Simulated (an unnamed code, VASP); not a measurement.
TlS: VASP beside the unnamed code

```
Tl S
1.0
     3.60541    0.00000    0.00000
     0.00000    3.60541    0.00000
     0.00000    0.00000    3.60541
Tl S
1 1
Direct
  0.50000 0.50000 0.50000
  0.00000 0.00000 0.00000
```

Alike in both runs: functional BLYP; dispersion D3(BJ); k mesh 9 × 9 × 9; occupations gaussian, width 0.1 eV; no spin polarisation.

The unnamed code relaxed the structure, and its values are those at the end. VASP's run is a single point on that final structure, the one shown.

|  | VASP | unnamed code |
| --- | --- | --- |
| version | VASP 6.6.1 | unnamed code |
| potentials or method | VASP PAW PBE potentials, release 64 (Tl_d, S), cutoff 500 eV | plane waves, PAW |
| valence electrons in the cell | 19 | 19 |

|  | VASP | unnamed code | unnamed code less VASP |
| --- | --- | --- | --- |
| pressure (GPa) | 0.0 | 0.0 | +0.02 |

VASP's potentials were made for PBE, not for BLYP. The unnamed code's warnings: stress scf threshold loose.

Spin-orbit coupling is off throughout.
